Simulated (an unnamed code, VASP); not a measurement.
## Al3B2N: VASP beside the unnamed code

```
Al B N
1.0
     5.65809    0.00000    0.00000
    -2.82904    4.90005    0.00000
     0.00000    0.00000    2.93580
Al B N
3 2 1
Direct
  0.50000 0.00000 0.50000
  0.50000 0.50000 0.50000
  0.00000 0.50000 0.50000
  0.33333 0.66667 0.00000
  0.66667 0.33333 0.00000
  0.00000 0.00000 0.00000
```

Change from the starting cell: species swapped into the GdB2Rh3 type (P6/mmm, No. 191).

Alike in both runs: functional PBE; k mesh 6 × 6 × 6; occupations gaussian, width 0.1 eV; collinear spin.

The unnamed code relaxed the structure, and its values are those at the end. VASP's run is a single point on that final structure, the one shown.

|  | VASP | unnamed code |
| --- | --- | --- |
| version | VASP 6.6.1 | unnamed code |
| potentials or method | VASP PAW PBE potentials, release 64 (Al, B, N) | scalar-relativistic, plane waves, PAW |
| plane-wave cutoff (eV) | 520 | 420 |
| valence electrons in the cell | 20 | 20 |

```tsv
	VASP	unnamed code	unnamed code less VASP
gap on the k mesh at the Fermi level (eV)	none	none	-
pressure (GPa)	0.1	0.1	+0.05
net moment per atom (μB)	0.36	0.36	0.000
size of the moment on the site where the two differ most (μB)	1.35	1.86	+0.514
```

Site moments also hang on the region over which each program counts them. A gap of «none» marks a metal or a gap that the smearing closes.

Cost of the runs:

- unnamed code: 40 s of wall time on 1 thread of an Arm Neoverse V2, started by `dft run input.yaml --threads 1 --pin off --max-ram 2560MiB --backend cpu --events-out ev --progress --plain --runs-dir out`.

Each run was timed once on a shared host, so it is rough. The unnamed code's time covers its whole relaxation, of 8 steps. The unnamed code was a development build. These times show the scale of the cost.
